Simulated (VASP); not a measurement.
# TaSe2 in VASP: single point with PBE

Aim: the single point of TaSe2 with PBE.

Everything below comes from runs of VASP 6.6.1. Logs are shortened: lines on timing, memory, paths and dates and some standing lists are left out, and cuts for length are marked.

## Step 1: The cell of the first run

The cell holds a slab with vacuum, 3 atoms: a = 3.474 Å, b = 3.474 Å, c = 26.700 Å, α = 90.00°, β = 90.00°, γ = 120.00°.

## Step 2: Single point, PBE

File INCAR:

```
PREC = Accurate
ENCUT = 400
EDIFF = 1E-6
ISMEAR = 0
SIGMA = 0.05
LREAL = False
LASPH = True
NELM = 120
ALGO = Normal
ISIF = 2
LWAVE = False
LCHARG = False
LDIPOL = True
IDIPOL = 3
DIPOL = 0.5 0.5 0.500
GGA = PE
NBANDS = 18
GGA_COMPAT = False
NELMDL = -8
```

File KPOINTS:

```
Automatic mesh
0
Gamma
  12 12 1
```

File POSCAR:

```
TaSe2
1.0
    3.4741009290      0.0000000000      0.0000000000
   -1.7370504650      3.0086596600      0.0000000000
    0.0000000000      0.0000000000     26.6995277360
Se Ta
2 1
Direct
    0.3333333333      0.6666666667      0.4372692300
    0.3333333333      0.6666666667      0.5627307700
    0.6666666667      0.3333333333      0.5000000000
```

Potentials or basis: VASP PAW PBE potentials, release 64 (Se, Ta_pv).

Run with:

```console
> cat potpaw_PBE.64/Se/POTCAR potpaw_PBE.64/Ta_pv/POTCAR > POTCAR
> mpirun -np 1 vasp_std > vasp.out
```

OUTCAR:

```text
PREC = Accurate
   ENCUT = 400
   EDIFF = 1E-6
   ISMEAR = 0
   LREAL = False
   LASPH = True
   NELM = 120
   ISIF = 2
   GGA = PE
   NELMDL = -8

 ion  position               nearest neighbor table
   1  0.333  0.667  0.437-   3 2.61   3 2.61   3 2.61
   2  0.333  0.667  0.563-   3 2.61   3 2.61   3 2.61
   3  0.667  0.333  0.500-   1 2.61   2 2.61   1 2.61   2 2.61   1 2.61   2 2.61

  LATTYP: Found a hexagonal cell.
 ALAT       =     3.4741009290
 C/A-ratio  =     7.6853057184

  Lattice vectors:

 A1 = (   3.4741009290,   0.0000000000,   0.0000000000)
 A2 = (  -1.7370504650,   3.0086596600,   0.0000000000)
 A3 = (   0.0000000000,   0.0000000000,  26.6995277360)

Analysis of symmetry for initial positions (statically):
=====================================================================
 Subroutine PRICEL returns:
 Original cell was already a primitive cell.

 Routine SETGRP: Setting up the symmetry group for a
 hexagonal supercell.

 Subroutine GETGRP returns: Found 12 space group operations
 (whereof 12 operations were pure point group operations)
 out of a pool of 24 trial point group operations.

The static configuration has the point symmetry D_3h.

Analysis of symmetry for dynamics (positions and initial velocities):
=====================================================================
 Subroutine PRICEL returns:
 Original cell was already a primitive cell.

 Routine SETGRP: Setting up the symmetry group for a
 hexagonal supercell.

 Subroutine GETGRP returns: Found 12 space group operations
 (whereof 12 operations were pure point group operations)
 out of a pool of 24 trial point group operations.

The dynamic configuration has the point symmetry D_3h.

 Subroutine INISYM returns: Found 12 space group operations
 (whereof 12 operations are pure point group operations),
 and found     1 'primitive' translations

----------------------------------------------------------------------------------------

                                     Primitive cell

  volume of cell :     279.0738

  direct lattice vectors                    reciprocal lattice vectors
     3.474100929  0.000000000  0.000000000     0.287844257  0.166186959  0.000000000
    -1.737050465  3.008659660  0.000000000     0.000000000  0.332373918  0.000000000
     0.000000000  0.000000000 26.699527736     0.000000000  0.000000000  0.037453846

  length of vectors
     3.474100929  3.474100929 26.699527736     0.332373918  0.332373918  0.037453846

  position of ions in fractional coordinates (direct lattice)
     0.333333333  0.666666667  0.437269230
     0.333333333  0.666666667  0.562730770
     0.666666667  0.333333333  0.500000000

  ion indices of the primitive-cell ions
   primitive index   ion index
                 1           1
                 2           2
                 3           3

----------------------------------------------------------------------------------------

 KPOINTS: Automatic mesh

Automatic generation of k-mesh.
 Grid dimensions read from file:
 generate k-points for:   12   12    1

 Generating k-lattice:

  Cartesian coordinates                     Fractional coordinates (reciprocal lattice)
     0.023987021  0.013848913  0.000000000     0.083333333  0.000000000  0.000000000
     0.000000000  0.027697827  0.000000000     0.000000000  0.083333333  0.000000000
     0.000000000  0.000000000  0.037453846     0.000000000  0.000000000  1.000000000

  Length of vectors
     0.027697827  0.027697827  0.037453846

  Shift w.r.t. Gamma in fractional coordinates (k-lattice)
     0.000000000  0.000000000  0.000000000

 Subroutine IBZKPT returns following result:
 ===========================================

 Found     19 irreducible k-points:

 Following reciprocal coordinates:
            Coordinates               Weight
  0.000000  0.000000  0.000000      1.000000
  0.083333 -0.000000  0.000000      6.000000
  0.166667  0.000000  0.000000      6.000000
  0.250000  0.000000  0.000000      6.000000
  0.333333  0.000000  0.000000      6.000000
  0.416667 -0.000000  0.000000      6.000000
[... 11 lines left out ...]
  0.333333  0.250000  0.000000     12.000000
  0.333333  0.333333  0.000000      2.000000
   k-points           NKPTS =     19   k-points in BZ     NKDIM =     19   number of bands    NBANDS=     18
   number of dos      NEDOS =    301   number of ions     NIONS =      3
   total plane-waves  NPLWV = 103680
   dimension x,y,z NGX =    24 NGY =   24 NGZ =  180
   dimension x,y,z NGXF=    48 NGYF=   48 NGZF=  360
   ions per type =               2   1
   NGX,Y,Z   is equivalent  to a cutoff of  11.48, 11.48, 11.21 a.u.
   NGXF,Y,Z  is equivalent  to a cutoff of  22.97, 22.97, 22.42 a.u.
 SYSTEM =  unknown system
   PREC   = accura    normal or accurate (medium, high low for compatibility)
   ISTART =      0    job   : 0-new  1-cont  2-samecut
   ICHARG =      2    charge: 1-file 2-atom 10-const
   ISPIN  =      1    spin polarized calculation?
   LNONCOLLINEAR =      F non collinear calculations
   LSORBIT =      F    spin-orbit coupling
   LASPH  =      T    aspherical Exc in radial PAW
   ENCUT  =  400.0 eV  29.40 Ry    5.42 a.u.   5.67  5.67 43.54*2*pi/ulx,y,z
   NELM   =    120;   NELMIN=  2; NELMDL= -8     # of ELM steps
   EDIFF  = 0.1E-05   stopping-criterion for ELM
   LREAL  =      F    real-space projection
   EDIFFG = 0.1E-04   stopping-criterion for IOM
   NSW    =      0    number of steps for IOM
   IBRION =     -1    ionic relax: 0-MD 1-quasi-New 2-CG
   NFREE  =      0    steps in history (QN), initial steepest desc. (CG)
   ISIF   =      2    stress and relaxation
   ISYM   =      2    0-nonsym 1-usesym 2-fastsym
   POTIM  = 0.5000    time-step for ionic-motion
   TEBEG  =    0.0;   TEEND  =   0.0 temperature during run
   PSTRESS=    0.0 pullay stress
   NELECT =      23.0000    total number of electrons
   NUPDOWN=      -1.0000    fix difference up-down
   EMIN   =  10.00;   EMAX   =-10.00  energy-range for DOS
   EFERMI =   0.00;   METHOD = LEGACY
   ISMEAR =     0;   SIGMA  =   0.05  broadening in eV -4-tet -1-fermi 0-gaus
   EFERMI_NEDOS =   21; number of points for ismear=-14 and -15
   IALGO  =     38    algorithm
   IMIX   =      4    mixing-type and parameters
     AMIX     =   0.40;   BMIX     =  1.00
     AMIX_MAG =   1.60;   BMIX_MAG =  1.00
  volume/ion in A,a.u.               =      93.02       627.76
  Fermi-wavevector in a.u.,A,eV,Ry     =   0.712434  1.346304  6.905796  0.507562
  Thomas-Fermi vector in A             =   1.799808
   LORBIT       =      0    0 simple, 1 ext, 2 COOP (PROOUT), +10 PAW based schemes
   GGA     = PE    functional components
   LHFCALC =     F    Hartree Fock is set to
   AEXX    =    0.0000 exact exchange contribution
   IVDW    =     0    specifies the selected vdW correction
   LEPSILON=     F    determine dielectric tensor
   LRPA    =     F    only Hartree local field effects (RPA)
 non-spin polarized calculation
 Gauss-broadening in eV      SIGMA  =   0.05
  energy-cutoff  :      400.00
  volume of cell :      279.07
 maximum number of plane-waves:      5097
 NGX is ok and might be reduce to    24
   NGX = 11   NGY = 11   NGZ = 87

 dipolmoment           0.000000      0.000000      0.000000 electrons x Angstroem

 number of electron      22.9999989 magnetization

 dipolmoment           0.000000      0.000000     -0.000000 electrons x Angstroem

 Free energy of the ion-electron system (eV)
  ---------------------------------------------------
  ext. energy  EPLUGINS =         0.00000000
  ---------------------------------------------------
  free energy    TOTEN  =       -21.25762692 eV

  energy without entropy =      -21.25511467  energy(sigma->0) =      -21.25637079

 E-fermi :  -3.1783     XC(G=0):  -2.8544

 val. band max:       -3.2111309046   @ k =   0.1667   0.1667   0.0000
 cond. band min:      -3.0724389627   @ k =   0.3333   0.1667   0.0000
 fundamental gap:      0.1386919418
 Fermi energy:        -3.1782650530

 k-point     1 :       0.0000    0.0000    0.0000
  band No.  band energies     occupation
      1     -37.8202      2.00000
      2     -37.7714      2.00000
      3     -37.7714      2.00000
      4     -17.1279      2.00000
      5     -15.9401      2.00000
      6      -8.5436      2.00000
[... 10 lines left out ...]
     17       0.9001      0.00000
     18       1.9178      0.00000

 k-point     2 :       0.0833   -0.0000    0.0000
  band No.  band energies     occupation
      1     -37.8177      2.00000
      2     -37.7842      2.00000
      3     -37.7743      2.00000
      4     -17.0434      2.00000
      5     -15.9035      2.00000
      6      -8.4299      2.00000
[... 10 lines left out ...]
     17       1.3807      0.00000
     18       2.0485      0.00000

 k-point     3 :       0.1667    0.0000    0.0000
  band No.  band energies     occupation
      1     -37.8189      2.00000
      2     -37.8109      2.00000
      3     -37.7824      2.00000
      4     -16.8031      2.00000
      5     -15.7998      2.00000
      6      -8.1129      2.00000
[... 10 lines left out ...]
     17       2.0638      0.00000
     18       2.4014      0.00000

 k-point     4 :       0.2500    0.0000    0.0000
  band No.  band energies     occupation
      1     -37.8659      2.00000
      2     -37.8015      2.00000
      3     -37.7934      2.00000
      4     -16.4486      2.00000
      5     -15.6481      2.00000
      6      -7.7137      2.00000
[... 270 lines left out ...]
      4     -15.6239      2.00000
      5     -15.2940      2.00000
      6      -7.9418      2.00000
[... 10 lines left out ...]
     17       3.1815      0.00000
     18       4.2246      0.00000

 k-point    18 :       0.3333    0.2500    0.0000
  band No.  band energies     occupation
      1     -37.9266      2.00000
      2     -37.8690      2.00000
      3     -37.7792      2.00000
      4     -15.4514      2.00000
      5     -15.2191      2.00000
      6      -7.9550      2.00000
[... 10 lines left out ...]
     17       2.7500      0.00000
     18       4.0005      0.00000

 k-point    19 :       0.3333    0.3333    0.0000
  band No.  band energies     occupation
      1     -37.9131      2.00000
      2     -37.8902      2.00000
      3     -37.7780      2.00000
      4     -15.3893      2.00000
      5     -15.1898      2.00000
      6      -7.6892      2.00000
[... 10 lines left out ...]
     17       3.0022      0.00000
     18       3.3780      0.00000

------------------------ aborting loop because EDIFF is reached ----------------------------------------

 vacuum level on the upper side and lower side of the slab       (xc-potential included)        -0.007        -0.007

  FORCE on cell =-STRESS in cart. coord.  units (eV):
  Direction    XX          YY          ZZ          XY          YZ          ZX
  --------------------------------------------------------------------------------------
  -------------------------------------------------------------------------------------
  Total       -0.0163541     -0.0163541      0.0890467      0.0000000     -0.0000000     -0.0000000
  in kB       -0.0938895     -0.0938895      0.5112215      0.0000000     -0.0000000     -0.0000000
  external PRESSURE =       0.1078141 kB  Pullay stress =       0.0000000 kB

 VOLUME and BASIS-vectors are now :
 -----------------------------------------------------------------------------
  energy-cutoff  :      400.00
  volume of cell :      279.07
      direct lattice vectors                 reciprocal lattice vectors
     3.474100929  0.000000000  0.000000000     0.287844257  0.166186959  0.000000000
    -1.737050465  3.008659660  0.000000000     0.000000000  0.332373918  0.000000000
     0.000000000  0.000000000 26.699527736     0.000000000  0.000000000  0.037453846

 POSITION                                       TOTAL-FORCE (eV/Angst)
 -----------------------------------------------------------------------------------
     -0.00000      2.00577     11.67488         0.000000     -0.000000     -0.033742
     -0.00000      2.00577     15.02465         0.000000     -0.000000      0.033742
      1.73705      1.00289     13.34976        -0.000000      0.000000      0.000000
 -----------------------------------------------------------------------------------
    total drift:                               -0.000000      0.000000     -0.000000

  FREE ENERGIE OF THE ION-ELECTRON SYSTEM (eV)
  ---------------------------------------------------
  free  energy   TOTEN  =       -21.2576269163 eV

  energy  without entropy=      -21.2551146717  energy(sigma->0) =      -21.25637079

 vacuum level on the upper side and lower side of the slab         2.229         2.229
```

Wall time 3.7 min (1 thread of Intel Xeon (Emerald Rapids), shared host); peak memory 0.33 GiB.

Results:

```
Free energy            : -21.2576 eV
Largest force          : 0.034 eV/Å
Band gap on the k mesh : zero (an odd number of electrons rules out a gap without spin polarisation)
```

Forces on the atoms (eV/Å):
```
Se   0.000  0.000 -0.034
Se   0.000  0.000  0.034
Ta   0.000  0.000  0.000
```

Caveat: spin-orbit coupling is left out, which moves the levels of the heavy elements; an odd number of electrons without spin polarisation forces a metal; a magnetic or distorted state may lie lower.

The gap in the log of VASP goes by the Fermi energy; the results here count the filled bands.